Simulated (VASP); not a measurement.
A run of VASP 6.6.1 is set up as follows.

File INCAR:

```
SYSTEM = Ti
ALGO = Fast ; DIPOL = 0.5 0.5 0.500
EDIFF = 1E-6 ; EDIFFG = -0.02
ENCUT = 520 ; GGA = PE
IBRION = 2 ; IDIPOL = 3
ISIF = 2 ; ISMEAR = 0
LASPH = .TRUE. ; LCHARG = .FALSE.
LDIPOL = .TRUE. ; LREAL = .FALSE.
LWAVE = .FALSE. ; NELM = 60
NSW = 80 ; PREC = Accurate
SIGMA = 0.1
```

KPOINTS

```
k-points
0
G
  12 12 1
  0 0 0
```

The input POSCAR:

```
Ti
1.0
    2.9384580613      0.0000000000      0.0000000000
   -1.4692290307      2.5447793290      0.0000000000
    0.0000000000      0.0000000000     26.6265850347
Ti
6
Direct
    0.6666666667      0.3333333333      0.2816733723
    0.3333333333      0.6666666667      0.3690040234
    0.6666666667      0.3333333333      0.4563346745
    0.3333333333      0.6666666667      0.5436653255
    0.6666666667      0.3333333333      0.6309959766
    0.3333333333      0.6666666667      0.7183266277
```

Potentials or basis: VASP PAW PBE potentials, release 64 (Ti_sv).

The run is started by

```console
$ cat potpaw_PBE.64/Ti_sv/POTCAR > POTCAR
$ mpirun -np 1 vasp_std > vasp.out
```

Problem. Estimate the band gap on the k mesh.

Solution. Zero (bands 36 and 37 overlap by 0.97 eV).

Problem. What does it give for the energy gained by relaxing?

Solution. 18.4 meV/atom.

Forces in eV/Å, atoms in the order of the input:
```
Ti   0.000  0.000 -0.002
Ti   0.000  0.000 -0.005
Ti   0.000  0.000  0.007
Ti   0.000  0.000 -0.007
Ti   0.000  0.000  0.005
Ti   0.000  0.000  0.002
```

Run time: the PBE relaxation behind this (6 atoms in its input) took 2.6 h of wall time on one MPI rank of virtual AMD Turin. The host was shared with other jobs, which can slow a run.
